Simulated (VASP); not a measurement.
A run of VASP 6.6.1 is set up as follows.

Contents of INCAR:

```
PREC = Accurate
ENCUT = 520
EDIFF = 1E-6
ISMEAR = 0
SIGMA = 0.02
LREAL = False
LASPH = True
NELM = 120
ALGO = Normal
ISIF = 2
LWAVE = False
LCHARG = False
LDIPOL = True
IDIPOL = 3
DIPOL = 0.5 0.5 0.500
GGA = PE
IVDW = 12
NBANDS = 18
GGA_COMPAT = False
NELMDL = -8
```

Contents of KPOINTS:

```
Automatic mesh
0
Gamma
  9 9 1
```

The input POSCAR:

```
HfO2
1.0
    3.1560000000      0.0000000000      0.0000000000
   -1.5780000000      2.7331761743      0.0000000000
    0.0000000000      0.0000000000     32.0000000000
Hf O
1 2
Direct
    0.0000000000      0.0000000000      0.5000000000
    0.3333333333      0.6666666667      0.5335937500
    0.6666666667      0.3333333333      0.4664062500
```

Potentials or basis: VASP PAW PBE potentials, release 64 (Hf_pv, O).

Run with:

```bash
$ cat potpaw_PBE.64/Hf_pv/POTCAR potpaw_PBE.64/O/POTCAR > POTCAR
$ mpirun -np 1 vasp_std > vasp.out
```

Q: Predict the dispersion energy per atom.

A: -0.112 eV.

Q: Estimate the largest force.

A: 1.311 eV/Å.

Q: Predict the band gap on the k mesh.

A: 4.45 eV (least direct gap 4.76 eV).

Forces in eV/Å, atoms in the order of the input:
```
Hf   0.000  0.000  0.000
O    0.000  0.000 -1.311
O    0.000  0.000  1.311
```

Caveat: spin-orbit coupling is left out, which moves the levels of the heavy elements.

The PBE+D3(BJ) single point behind this (3 atoms in its input) took 1.7 min of wall time on one MPI rank of Intel Xeon 8481C. The host was shared, so the time is rough.
